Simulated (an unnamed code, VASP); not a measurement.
# One calculation of ZnO, two programs

```
Zn O
1.0
     3.24940    0.00000    0.00000
    -1.62470    2.81406    0.00000
     0.00000    0.00000    5.20380
Zn O
2 2
Direct
  0.33333 0.66667 0.00000
  0.66667 0.33333 0.50000
  0.33333 0.66667 0.38300
  0.66667 0.33333 0.88300
```

Alike in both runs: task single point; functional LDA; k mesh 6 × 6 × 4; occupations gaussian, width 0.1 eV; no spin polarisation.

|  | VASP | unnamed code |
| --- | --- | --- |
| version | VASP 6.6.1 | unnamed code |
| potentials or method | VASP PAW LDA potentials, release 64 (Zn, O), cutoff 520 eV | scalar-relativistic, plane waves, PAW |
| valence electrons in the cell | 36 | 36 |

VASP gave:

| Item | Value |
| --- | --- |
| gap on the k mesh at the Fermi level (eV) | 0.74 |
| least direct gap on the mesh (eV) | 0.74 |
| pressure (GPa) | -6.1 |
| traceless stress, the component that is largest in VASP (GPa) | 0.15 |
| rms of the force components (eV/Å) | 0.039 |

Task: Which values does the unnamed code return?

Result: gap on the k mesh at the Fermi level (eV): 0.73; least direct gap on the mesh (eV): 0.73; pressure (GPa): -7.0; traceless stress, the component that is largest in VASP (GPa): 0.19; rms of the force components (eV/Å): 0.037.

LDA's correlation is that of Perdew and Zunger in VASP and of Perdew and Wang (1992) in the unnamed code. Atom by atom the forces differ by 0.002 eV/Å (rms over components).

How long it took:

|  | VASP | unnamed code |
| --- | --- | --- |
| wall time | not given | 1.4 s |
| run on | 1 core | 4 threads |
| processor | Intel Xeon 6975P-C | Arm Neoverse V1 |
| launch command | `mpirun -np 1 vasp_std > vasp.out` | `dft run input.yaml --threads 4 --pin off --max-ram 10240MiB --backend cpu --events-out ev --progress --plain --runs-dir out` |

Each time is that of a single run on a shared host, so it is rough. A time includes anything else that the run computed. The unnamed code was a development build. These times show the scale of the cost.
